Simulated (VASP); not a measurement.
# LuAl3N4 (R-3m) in VASP: single point with PBE

Aim: the single point of LuAl3N4 with PBE.

All numbers are computed with VASP 6.6.1; they aren't measurements. Logs are shortened: lines on timing, memory, paths and dates and some standing lists are left out, and cuts for length are marked.

## 1. The cell of the first run

It takes space group R-3m (No. 166, trigonal). The conventional cell has a = 3.028 Å, b = 3.028 Å, c = 29.511 Å, α = 90.00°, β = 90.00°, γ = 120.00°. Lu (site symmetry -3m) has 6 N at 2.27 Å and 6 Lu at 3.03 Å and 6 Al at 3.12 Å within 3.2 Å. Al (site symmetry 3m) has 6 N at 2.08 to 2.10 Å within 2.8 Å. Al (site symmetry -3m) has 6 N at 2.10 Å within 2.8 Å. Within 3.1 Å of N (site symmetry 3m) lie 6 Al at 2.10 Å and 12 N at 2.89 to 3.03 Å. N (site symmetry 3m) has 3 Al at 2.08 Å and 3 Lu at 2.27 Å and 3 N at 2.89 Å within 2.9 Å.

The cell was generated, and may not be a known phase.

## 2. Single point, PBE

File INCAR:

```
ALGO = Normal
EDIFF = 1E-6
ENCUT = 600
GGA = PE
GGA_COMPAT = F
ISIF = 2
ISMEAR = 0
LASPH = T
LCHARG = T
LELF = T
LREAL = F
LVHAR = T
LWAVE = F
NBANDS = 37
NELM = 120
PREC = Accurate
SIGMA = 0.15
```

File KPOINTS:

```
k-points
0
Gamma
  4 4 4
```

File POSCAR:

```
LuAl3N4
1.0
    1.5138533691      0.8740236501      9.8371139955
   -1.5138533691      0.8740236501      9.8371139955
    0.0000000000     -1.7480473003      9.8371139955
Lu Al N
1 3 4
Direct
    0.0000000000      0.0000000000      0.0000000000
    0.7541510521      0.7541510521      0.7541510521
    0.5000000000      0.5000000000      0.5000000000
    0.2458489479      0.2458489479      0.2458489479
    0.8728092711      0.8728092711      0.8728092711
    0.6173504466      0.6173504466      0.6173504466
    0.3826495534      0.3826495534      0.3826495534
    0.1271907289      0.1271907289      0.1271907289
```

Potentials or basis: VASP PAW PBE potentials, release 64 (Lu, Al, N).

On the command line:

```bash
cat potpaw_PBE.64/Lu/POTCAR potpaw_PBE.64/Al/POTCAR potpaw_PBE.64/N/POTCAR > POTCAR
mpirun -np 1 vasp_std > vasp.out
```

OUTCAR:

```text
EDIFF = 1E-6
   ENCUT = 600
   GGA = PE
   ISIF = 2
   ISMEAR = 0
   LASPH = T
   LREAL = F
   NELM = 120
   PREC = Accurate

 ion  position               nearest neighbor table
   1  0.000  0.000  0.000-   6 2.27   7 2.27   6 2.27   6 2.27   7 2.27   7 2.27   4 3.12   2 3.12
                             4 3.12   2 3.12   4 3.12   2 3.12
   2  0.754  0.754  0.754-   7 2.08   7 2.08   7 2.08   8 2.10   8 2.10   8 2.10   3 2.92   3 2.92
                             3 2.92   1 3.12   1 3.12   1 3.12
   3  0.500  0.500  0.500-   8 2.10   5 2.10   8 2.10   8 2.10   5 2.10   5 2.10   2 2.92   4 2.92
                             2 2.92   4 2.92   2 2.92   4 2.92
   4  0.246  0.246  0.246-   6 2.08   6 2.08   6 2.08   5 2.10   5 2.10   5 2.10   3 2.92   3 2.92
                             3 2.92   1 3.12   1 3.12   1 3.12
   5  0.873  0.873  0.873-   3 2.10   3 2.10   3 2.10   4 2.10   4 2.10   4 2.10
   6  0.617  0.617  0.617-   4 2.08   4 2.08   4 2.08   1 2.27   1 2.27   1 2.27
   7  0.383  0.383  0.383-   2 2.08   2 2.08   2 2.08   1 2.27   1 2.27   1 2.27
   8  0.127  0.127  0.127-   3 2.10   3 2.10   3 2.10   2 2.10   2 2.10   2 2.10

  LATTYP: Found a trigonal (rhomboedric) cell.
 ALAT       =     9.9912202020
 COS(alpha) =     0.9540843689

  Lattice vectors:

 A1 = (   1.5138533691,   0.8740236501,   9.8371139955)
 A2 = (  -1.5138533691,   0.8740236501,   9.8371139955)
 A3 = (   0.0000000000,  -1.7480473003,   9.8371139955)

Analysis of symmetry for initial positions (statically):
=====================================================================
 Subroutine PRICEL returns:
 Original cell was already a primitive cell.

 Routine SETGRP: Setting up the symmetry group for a
 trigonal (rhombohedral) supercell.

 Subroutine GETGRP returns: Found 12 space group operations
 (whereof 12 operations were pure point group operations)
 out of a pool of 12 trial point group operations.

The static configuration has the point symmetry D_3d.

Analysis of symmetry for dynamics (positions and initial velocities):
=====================================================================
 Subroutine PRICEL returns:
 Original cell was already a primitive cell.

 Routine SETGRP: Setting up the symmetry group for a
 trigonal (rhombohedral) supercell.

 Subroutine GETGRP returns: Found 12 space group operations
 (whereof 12 operations were pure point group operations)
 out of a pool of 12 trial point group operations.

The dynamic configuration has the point symmetry D_3d.

 Subroutine INISYM returns: Found 12 space group operations
[... 103 lines left out ...]
   ISIF   =      2    stress and relaxation
   ISYM   =      2    0-nonsym 1-usesym 2-fastsym
   POTIM  = 0.5000    time-step for ionic-motion
   TEBEG  =    0.0;   TEEND  =   0.0 temperature during run
   PSTRESS=    0.0 pullay stress
   NELECT =      54.0000    total number of electrons
   NUPDOWN=      -1.0000    fix difference up-down
   EMIN   =  10.00;   EMAX   =-10.00  energy-range for DOS
   EFERMI =   0.00;   METHOD = LEGACY
   ISMEAR =     0;   SIGMA  =   0.15  broadening in eV -4-tet -1-fermi 0-gaus
   EFERMI_NEDOS =   21; number of points for ismear=-14 and -15
   IALGO  =     38    algorithm
   IMIX   =      4    mixing-type and parameters
     AMIX     =   0.40;   BMIX     =  1.00
     AMIX_MAG =   1.60;   BMIX_MAG =  1.00
  volume/ion in A,a.u.               =       9.76        65.88
  Fermi-wavevector in a.u.,A,eV,Ry     =   1.447652  2.735665 28.513670  2.095696
  Thomas-Fermi vector in A             =   2.565582
   LORBIT       =      0    0 simple, 1 ext, 2 COOP (PROOUT), +10 PAW based schemes
   GGA     = PE    functional components
   LHFCALC =     F    Hartree Fock is set to
   AEXX    =    0.0000 exact exchange contribution
   IVDW    =     0    specifies the selected vdW correction
   LEPSILON=     F    determine dielectric tensor
   LRPA    =     F    only Hartree local field effects (RPA)
 non-spin polarized calculation
 Gauss-broadening in eV      SIGMA  =   0.15
  energy-cutoff  :      600.00
  volume of cell :       78.10
 maximum number of plane-waves:      2626
   NGX = 39   NGY = 39   NGZ = 39

 number of electron      53.9999998 magnetization

 Free energy of the ion-electron system (eV)
  ---------------------------------------------------
  ext. energy  EPLUGINS =         0.00000000
  ---------------------------------------------------
  free energy    TOTEN  =       -58.48913625 eV

  energy without entropy =      -58.48913367  energy(sigma->0) =      -58.48913496

 E-fermi :   8.2087     XC(G=0): -12.2798

 val. band max:        7.8128010995   @ k =   0.0000   0.0000   0.0000
 cond. band min:       8.6331489120   @ k =   0.5000   0.5000   0.0000
 fundamental gap:      0.8203478126
 Fermi energy:         8.2087000336

 k-point     1 :       0.0000    0.0000    0.0000
  band No.  band energies     occupation
      1     -46.9868      2.00000
      2     -18.0774      2.00000
      3     -17.2284      2.00000
      4     -17.2284      2.00000
      5      -8.8649      2.00000
      6      -7.6484      2.00000
[... 509 lines left out ...]
     36      15.2507      0.00000
     37      17.6139      0.00000

------------------------ aborting loop because EDIFF is reached ----------------------------------------

  FORCE on cell =-STRESS in cart. coord.  units (eV):
  Direction    XX          YY          ZZ          XY          YZ          ZX
  --------------------------------------------------------------------------------------
  -------------------------------------------------------------------------------------
  Total       -0.0696575     -0.0696575     -0.0584562      0.0000000      0.0000000      0.0000000
  in kB       -1.4290661     -1.4290661     -1.1992648      0.0000000      0.0000000      0.0000000
  external PRESSURE =      -1.3524657 kB  Pullay stress =       0.0000000 kB

 VOLUME and BASIS-vectors are now :
 -----------------------------------------------------------------------------
  energy-cutoff  :      600.00
  volume of cell :       78.10
      direct lattice vectors                 reciprocal lattice vectors
     1.513853369  0.874023650  9.837113995     0.330282979  0.190688967  0.033885277
    -1.513853369  0.874023650  9.837113995    -0.330282979  0.190688967  0.033885277
     0.000000000 -1.748047300  9.837113995     0.000000000 -0.381377933  0.033885277

 POSITION                                       TOTAL-FORCE (eV/Angst)
 -----------------------------------------------------------------------------------
      0.00000      0.00000      0.00000         0.000000     -0.000000      0.000000
      0.00000     -0.00000     22.25601         0.000000     -0.000000      0.002496
      0.00000     -0.00000     14.75567         0.000000     -0.000000     -0.000000
      0.00000     -0.00000      7.25533         0.000000      0.000000     -0.002496
      0.00000     -0.00000     25.75777         0.000000     -0.000000      0.000288
      0.00000     -0.00000     18.21884         0.000000      0.000000     -0.096441
      0.00000     -0.00000     11.29250         0.000000     -0.000000      0.096441
      0.00000     -0.00000      3.75357         0.000000      0.000000     -0.000288
 -----------------------------------------------------------------------------------
    total drift:                                0.000000      0.000000      0.000000

  FREE ENERGIE OF THE ION-ELECTRON SYSTEM (eV)
  ---------------------------------------------------
  free  energy   TOTEN  =       -58.4891362483 eV

  energy  without entropy=      -58.4891336712  energy(sigma->0) =      -58.48913496
```

stdout:

```text
POSCAR found type information on POSCAR LuAlN
 POSCAR found :  3 types and       8 ions
 scaLAPACK will be used
 LDA part: xc-table for (Slater+PW92), standard interpolation
 POSCAR, INCAR and KPOINTS ok, starting setup
 FFT: planning ... GRIDC
 FFT: planning ... GRID_SOFT
 FFT: planning ... GRID
 WAVECAR not read
 entering main loop
```

Wall time 8.3 min (1 thread of Intel Xeon (Emerald Rapids), shared host); peak memory 1 GiB.

What came out:

```yaml
Free_energy: -58.4891 eV
Pressure: -0.1 GPa
Largest_force: 0.096 eV/Å
Band_gap_on_the_k_mesh: 0.82 eV (least direct gap 2.07 eV)
```

Forces on the atoms (eV/Å):
```
Lu   0.000  0.000  0.000
Al   0.000  0.000  0.002
Al   0.000  0.000  0.000
Al   0.000  0.000 -0.002
N    0.000  0.000  0.000
N    0.000  0.000 -0.096
N    0.000  0.000  0.096
N    0.000  0.000  0.000
```

Levels at points of the mesh, in eV from the valence-band top:
```tsv
k point	band 24	band 25	band 26	band 27	band 28	band 29	band 30	band 31
(0.00, 0.00, 0.00)	-0.99	-0.36	-0.36	0.00	2.62	4.47	4.62	4.62
(0.50, 0.00, 0.00)	-2.37	-2.19	-1.12	-1.03	1.07	3.89	5.20	6.26
(0.50, 0.50, 0.00)	-1.71	-1.64	-1.61	-1.26	0.82	3.69	5.48	6.24
(0.50, 0.50, 0.50)	-0.80	-0.80	-0.45	-0.45	3.04	4.55	4.63	4.63
```

Caveat: the k points lie up to 0.60 Å⁻¹ apart; spin-orbit coupling is left out, which moves the levels of the heavy elements.
